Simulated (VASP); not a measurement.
# HgTe (P3_121) in VASP: single point with r2SCAN

Aim: the single point of HgTe with r2SCAN.

All numbers are computed with VASP 6.6.1; they aren't measurements. Logs are shortened: lines on timing, memory, paths and dates and some standing lists are left out, and cuts for length are marked.

**1. The cell of the first run**

The structure is trigonal, space group P3_121 (No. 152). Conventional cell: a = 4.676 Å, b = 4.676 Å, c = 10.384 Å, α = 90.00°, β = 90.00°, γ = 120.00°. Hg (site symmetry 2) has 6 Te at 2.71 to 3.69 Å within 3.7 Å. Te (site symmetry 2) has 6 Hg at 2.71 to 3.69 Å within 3.7 Å.

**2. Single point, r2SCAN**

Input file POSCAR:

```
HgTe
1.0
    4.6759071075      0.0000000000      0.0000000000
   -2.3379535538      4.0494543409      0.0000000000
    0.0000000000      0.0000000000     10.3836585041
Hg Te
3 3
Direct
    0.3089417144      0.3089417144      0.0000000000
    0.0000000000      0.6910582856      0.6666666667
    0.6910582856      0.0000000000      0.3333333333
    0.4888327553      0.4888327553      0.5000000000
    0.0000000000      0.5111672447      0.1666666667
    0.5111672447      0.0000000000      0.8333333333
```

Input file INCAR.step1:

```
SYSTEM = HgTe
PREC = Accurate
ENCUT = 550
ISMEAR = 0
SIGMA = 0.01
LREAL = .FALSE.
LASPH = .TRUE.
NELM = 120
NBANDS = 36
GGA = PE
ALGO = Normal
EDIFF = 1E-5
LWAVE = .TRUE.
LCHARG = .FALSE.
GGA_COMPAT = .FALSE.
```

Input file INCAR.step2:

```
SYSTEM = HgTe
PREC = Accurate
ENCUT = 550
EDIFF = 1E-6
ISMEAR = 0
SIGMA = 0.01
LREAL = .FALSE.
LASPH = .TRUE.
NELM = 120
ALGO = Normal
ISIF = 2
LWAVE = .FALSE.
LCHARG = .TRUE.
METAGGA = R2SCAN
LMIXTAU = .TRUE.
LELF = .TRUE.
LVHAR = .TRUE.
NBANDS = 36
ISTART = 1
GGA_COMPAT = .FALSE.
```

Input file KPOINTS:

```
Automatic mesh
0
G
  6 6 4
  0 0 0
```

Potentials or basis: VASP PAW PBE potentials, release 64 (Hg, Te).

The run is started by

```console
> cat potpaw_PBE.64/Hg/POTCAR potpaw_PBE.64/Te/POTCAR > POTCAR
> cp INCAR.step1 INCAR
> mpirun -np 1 vasp_std > vasp.out
> cp INCAR.step2 INCAR
> mpirun -np 1 vasp_std > vasp.out
```

OUTCAR:

```text
SYSTEM = HgTe
   PREC = Accurate
   ENCUT = 550
   EDIFF = 1E-6
   ISMEAR = 0
   LREAL = .FALSE.
   LASPH = .TRUE.
   NELM = 120
   ISIF = 2
   METAGGA = R2SCAN
   ISTART = 1

 ion  position               nearest neighbor table
   1  0.309  0.309  0.000-   5 2.71   6 2.71   5 3.36   6 3.36   6 3.69   5 3.69
   2  0.000  0.691  0.667-   6 2.71   4 2.71   6 3.36   4 3.36   6 3.69   4 3.69
   3  0.691  0.000  0.333-   5 2.71   4 2.71   5 3.36   4 3.36   5 3.69   4 3.69
   4  0.489  0.489  0.500-   2 2.71   3 2.71   2 3.36   3 3.36   3 3.69   2 3.69
   5  0.000  0.511  0.167-   3 2.71   1 2.71   3 3.36   1 3.36   3 3.69   1 3.69
   6  0.511  0.000  0.833-   2 2.71   1 2.71   2 3.36   1 3.36   2 3.69   1 3.69

  LATTYP: Found a hexagonal cell.
 ALAT       =     4.6759071075
 C/A-ratio  =     2.2206725381

  Lattice vectors:

 A1 = (   4.6759071075,   0.0000000000,   0.0000000000)
 A2 = (  -2.3379535538,   4.0494543409,   0.0000000000)
 A3 = (   0.0000000000,   0.0000000000,  10.3836585041)

Analysis of symmetry for initial positions (statically):
=====================================================================
 Subroutine PRICEL returns:
 Original cell was already a primitive cell.

 Routine SETGRP: Setting up the symmetry group for a
 hexagonal supercell.

 Subroutine GETGRP returns: Found  6 space group operations
 (whereof  2 operations were pure point group operations)
 out of a pool of 24 trial point group operations.

The static configuration has the point symmetry C_2 .
 The point group associated with its full space group is D_3 .

Analysis of symmetry for dynamics (positions and initial velocities):
=====================================================================
 Subroutine PRICEL returns:
 Original cell was already a primitive cell.

 Routine SETGRP: Setting up the symmetry group for a
 hexagonal supercell.

 Subroutine GETGRP returns: Found  6 space group operations
 (whereof  2 operations were pure point group operations)
 out of a pool of 24 trial point group operations.

The dynamic configuration has the point symmetry C_2 .
 The point group associated with its full space group is D_3 .

 Subroutine INISYM returns: Found  6 space group operations
 (whereof  2 operations are pure point group operations),
 and found     1 'primitive' translations

----------------------------------------------------------------------------------------

                                     Primitive cell

  volume of cell :     196.6132

  direct lattice vectors                    reciprocal lattice vectors
     4.675907107  0.000000000  0.000000000     0.213862247  0.123473426  0.000000000
    -2.337953554  4.049454341  0.000000000     0.000000000  0.246946852  0.000000000
     0.000000000  0.000000000 10.383658504     0.000000000  0.000000000  0.096305170

  length of vectors
     4.675907107  4.675907108 10.383658504     0.246946852  0.246946852  0.096305170

  position of ions in fractional coordinates (direct lattice)
     0.308941714  0.308941714  0.000000000
     0.000000000  0.691058286  0.666666667
     0.691058286  0.000000000  0.333333333
     0.488832755  0.488832755  0.500000000
     0.000000000  0.511167245  0.166666667
     0.511167245  0.000000000  0.833333333

  ion indices of the primitive-cell ions
   primitive index   ion index
                 1           1
                 2           2
                 3           3
                 4           4
                 5           5
                 6           6

----------------------------------------------------------------------------------------

 KPOINTS: Automatic mesh

Automatic generation of k-mesh.
 Grid dimensions read from file:
 generate k-points for:    6    6    4

 Generating k-lattice:

  Cartesian coordinates                     Fractional coordinates (reciprocal lattice)
     0.035643708  0.020578904  0.000000000     0.166666667  0.000000000  0.000000000
     0.000000000  0.041157809  0.000000000     0.000000000  0.166666667  0.000000000
     0.000000000  0.000000000  0.024076293     0.000000000  0.000000000  0.250000000

  Length of vectors
     0.041157809  0.041157809  0.024076293

  Shift w.r.t. Gamma in fractional coordinates (k-lattice)
     0.000000000  0.000000000  0.000000000

 Subroutine IBZKPT returns following result:
 ===========================================

 Found     24 irreducible k-points:

 Following reciprocal coordinates:
            Coordinates               Weight
  0.000000  0.000000  0.000000      1.000000
  0.166667 -0.000000  0.000000      6.000000
  0.333333 -0.000000  0.000000      6.000000
  0.500000 -0.000000  0.000000      3.000000
  0.166667  0.166667  0.000000      6.000000
  0.333333  0.166667  0.000000     12.000000
[... 16 lines left out ...]
  0.333333  0.166667  0.500000     12.000000
  0.333333  0.333333  0.500000      2.000000
   k-points           NKPTS =     24   k-points in BZ     NKDIM =     24   number of bands    NBANDS=     36
   number of dos      NEDOS =    301   number of ions     NIONS =      6
   total plane-waves  NPLWV = 103680
   dimension x,y,z NGX =    36 NGY =   36 NGZ =   80
   dimension x,y,z NGXF=    72 NGYF=   72 NGZF=  160
   ions per type =               3   3
   NGX,Y,Z   is equivalent  to a cutoff of  12.80, 12.80, 12.81 a.u.
   NGXF,Y,Z  is equivalent  to a cutoff of  25.60, 25.60, 25.62 a.u.
 SYSTEM =  HgTe
   PREC   = accura    normal or accurate (medium, high low for compatibility)
   ISTART =      1    job   : 0-new  1-cont  2-samecut
   ICHARG =      0    charge: 1-file 2-atom 10-const
   ISPIN  =      1    spin polarized calculation?
   LNONCOLLINEAR =      F non collinear calculations
   LSORBIT =      F    spin-orbit coupling
   LASPH  =      T    aspherical Exc in radial PAW
   ENCUT  =  550.0 eV  40.42 Ry    6.36 a.u.   8.94  8.94 19.86*2*pi/ulx,y,z
   NELM   =    120;   NELMIN=  2; NELMDL=  0     # of ELM steps
   EDIFF  = 0.1E-05   stopping-criterion for ELM
   LREAL  =      F    real-space projection
   EDIFFG = 0.1E-04   stopping-criterion for IOM
   NSW    =      0    number of steps for IOM
   IBRION =     -1    ionic relax: 0-MD 1-quasi-New 2-CG
   NFREE  =      0    steps in history (QN), initial steepest desc. (CG)
   ISIF   =      2    stress and relaxation
   ISYM   =      2    0-nonsym 1-usesym 2-fastsym
   POTIM  = 0.5000    time-step for ionic-motion
   TEBEG  =    0.0;   TEEND  =   0.0 temperature during run
   PSTRESS=    0.0 pullay stress
   NELECT =      54.0000    total number of electrons
   NUPDOWN=      -1.0000    fix difference up-down
   EMIN   =  10.00;   EMAX   =-10.00  energy-range for DOS
   EFERMI =   0.00;   METHOD = LEGACY
   ISMEAR =     0;   SIGMA  =   0.01  broadening in eV -4-tet -1-fermi 0-gaus
   EFERMI_NEDOS =   21; number of points for ismear=-14 and -15
   IALGO  =     38    algorithm
   IMIX   =      4    mixing-type and parameters
     AMIX     =   0.40;   BMIX     =  1.00
     AMIX_MAG =   1.60;   BMIX_MAG =  1.00
  volume/ion in A,a.u.               =      32.77       221.14
  Fermi-wavevector in a.u.,A,eV,Ry     =   1.064147  2.010947 15.407372  1.132410
  Thomas-Fermi vector in A             =   2.199656
   LORBIT       =      0    0 simple, 1 ext, 2 COOP (PROOUT), +10 PAW based schemes
   METAGGA = R2SCAN    functional components
   LHFCALC =     F    Hartree Fock is set to
   AEXX    =    0.0000 exact exchange contribution
   IVDW    =     0    specifies the selected vdW correction
   LEPSILON=     F    determine dielectric tensor
   LRPA    =     F    only Hartree local field effects (RPA)
 non-spin polarized calculation
 Gauss-broadening in eV      SIGMA  =   0.01
  energy-cutoff  :      550.00
  volume of cell :      196.61
 maximum number of plane-waves:      5781
   NGX = 17   NGY = 17   NGZ = 39

 number of electron      53.9999998 magnetization

 Free energy of the ion-electron system (eV)
  ---------------------------------------------------
  ext. energy  EPLUGINS =         0.00000000
  ---------------------------------------------------
  free energy    TOTEN  =      -225.26947031 eV

  energy without entropy =     -225.26947031  energy(sigma->0) =     -225.26947031

 E-fermi :   3.0192     XC(G=0):  -9.5729

 val. band max:        2.9392677407   @ k =   0.0000   0.0000   0.5000
 cond. band min:       3.8757537650   @ k =   0.0000   0.0000   0.0000
 fundamental gap:      0.9364860244
 Fermi energy:         3.0192465097

 k-point     1 :       0.0000    0.0000    0.0000
  band No.  band energies     occupation
      1      -9.2948      2.00000
      2      -8.3873      2.00000
      3      -8.3873      2.00000
      4      -4.5835      2.00000
      5      -4.5835      2.00000
      6      -4.2988      2.00000
[... 28 lines left out ...]
     35       7.8797      0.00000
     36       8.6560      0.00000

 k-point     2 :       0.1667   -0.0000    0.0000
  band No.  band energies     occupation
      1      -9.1660      2.00000
      2      -8.3727      2.00000
      3      -8.3346      2.00000
      4      -4.6120      2.00000
      5      -4.5959      2.00000
      6      -4.2820      2.00000
[... 28 lines left out ...]
     35       8.0720      0.00000
     36       8.6463      0.00000

 k-point     3 :       0.3333   -0.0000    0.0000
  band No.  band energies     occupation
      1      -8.8626      2.00000
      2      -8.3681      2.00000
      3      -8.2246      2.00000
      4      -4.6045      2.00000
      5      -4.5651      2.00000
      6      -4.2862      2.00000
[... 28 lines left out ...]
     35       8.9223      0.00000
     36       9.3990      0.00000

 k-point     4 :       0.5000   -0.0000    0.0000
  band No.  band energies     occupation
      1      -8.6588      2.00000
      2      -8.4013      2.00000
      3      -8.1694      2.00000
      4      -4.5749      2.00000
      5      -4.5212      2.00000
      6      -4.2980      2.00000
[... 28 lines left out ...]
     35       9.2073      0.00000
     36       9.5559      0.00000

 k-point     5 :       0.1667    0.1667    0.0000
  band No.  band energies     occupation
      1      -8.9479      2.00000
      2      -8.3460      2.00000
      3      -8.2712      2.00000
      4      -4.6159      2.00000
      5      -4.5847      2.00000
      6      -4.2298      2.00000
[... 655 lines left out ...]
 k-point    22 :       0.1667    0.1667    0.5000
  band No.  band energies     occupation
      1      -8.7826      2.00000
      2      -8.7334      2.00000
      3      -8.0286      2.00000
      4      -4.8929      2.00000
      5      -4.2883      2.00000
      6      -4.1984      2.00000
[... 28 lines left out ...]
     35       8.9877      0.00000
     36       9.1598      0.00000

 k-point    23 :       0.3333    0.1667    0.5000
  band No.  band energies     occupation
      1      -8.6050      2.00000
      2      -8.5039      2.00000
      3      -8.1200      2.00000
      4      -4.8625      2.00000
      5      -4.2526      2.00000
      6      -4.1983      2.00000
[... 28 lines left out ...]
     35       8.9621      0.00000
     36       9.5928      0.00000

 k-point    24 :       0.3333    0.3333    0.5000
  band No.  band energies     occupation
      1      -8.4784      2.00000
      2      -8.4784      2.00000
      3      -8.1631      2.00000
      4      -4.8533      2.00000
      5      -4.1907      2.00000
      6      -4.1907      2.00000
[... 28 lines left out ...]
     35       9.2899      0.00000
     36       9.2899      0.00000

------------------------ aborting loop because EDIFF is reached ----------------------------------------

  FORCE on cell =-STRESS in cart. coord.  units (eV):
  Direction    XX          YY          ZZ          XY          YZ          ZX
  --------------------------------------------------------------------------------------
  -------------------------------------------------------------------------------------
  Total        0.1499647      0.1499647      0.1902784     -0.0000000      0.0000000      0.0000000
  in kB        1.2220438      1.2220438      1.5505555     -0.0000000      0.0000000      0.0000000
  external PRESSURE =       1.3315477 kB  Pullay stress =       0.0000000 kB

 VOLUME and BASIS-vectors are now :
 -----------------------------------------------------------------------------
  energy-cutoff  :      550.00
  volume of cell :      196.61
      direct lattice vectors                 reciprocal lattice vectors
     4.675907107  0.000000000  0.000000000     0.213862247  0.123473426  0.000000000
    -2.337953554  4.049454341  0.000000000     0.000000000  0.246946852  0.000000000
     0.000000000  0.000000000 10.383658504     0.000000000  0.000000000  0.096305170

 POSITION                                       TOTAL-FORCE (eV/Angst)
 -----------------------------------------------------------------------------------
      0.72229      1.25105      0.00000         0.003170      0.005490     -0.000000
     -1.61566      2.79841      6.92244         0.003170     -0.005490     -0.000000
      3.23132      0.00000      3.46122        -0.006340     -0.000000     -0.000000
      1.14287      1.97951      5.19183        -0.016736     -0.028987     -0.000000
     -1.19509      2.06995      1.73061        -0.016736      0.028987     -0.000000
      2.39017      0.00000      8.65305         0.033471     -0.000000      0.000000
 -----------------------------------------------------------------------------------
    total drift:                               -0.000003     -0.000005      0.000000

  FREE ENERGIE OF THE ION-ELECTRON SYSTEM (eV)
  ---------------------------------------------------
  free  energy   TOTEN  =      -225.2694703065 eV

  energy  without entropy=     -225.2694703065  energy(sigma->0) =     -225.26947031
```

Run time: 21 min. Hardware: 1 thread of Oxide Virtual Turin-like, shared host; peak memory 0.4 GiB.

What came out:

```yaml
Free_energy: -225.2695 eV
Pressure: 0.1 GPa
Largest_force: 0.033 eV/Å
Band_gap_on_the_k_mesh: 0.94 eV (least direct gap 1.11 eV)
```

Forces in eV/Å, atoms in the order of the input:
```
Hg   0.003  0.005  0.000
Hg   0.003 -0.005  0.000
Hg  -0.006  0.000  0.000
Te  -0.017 -0.029  0.000
Te  -0.017  0.029  0.000
Te   0.033  0.000  0.000
```

Levels at points of the mesh, in eV from the valence-band top:
| k point | band 24 | band 25 | band 26 | band 27 | band 28 | band 29 | band 30 | band 31 |
| --- | --- | --- | --- | --- | --- | --- | --- | --- |
| (0.00, 0.00, 0.00) | -1.27 | -0.18 | -0.17 | -0.17 | 0.94 | 2.54 | 2.54 | 3.44 |
| (0.50, 0.00, 0.00) | -2.03 | -1.30 | -1.04 | -0.86 | 1.05 | 1.94 | 2.09 | 2.92 |
| (0.00, 0.00, 0.50) | -1.29 | -0.27 | -0.27 | 0.00 | 1.80 | 1.80 | 2.52 | 2.95 |
| (0.50, 0.00, 0.50) | -2.05 | -1.93 | -1.02 | -0.73 | 1.34 | 1.88 | 2.72 | 2.96 |

Caveat: the PAW data sets were made with another functional, which shifts forces and pressure a little; spin-orbit coupling is left out, which moves the levels of the heavy elements. A k mesh can miss the band edges.
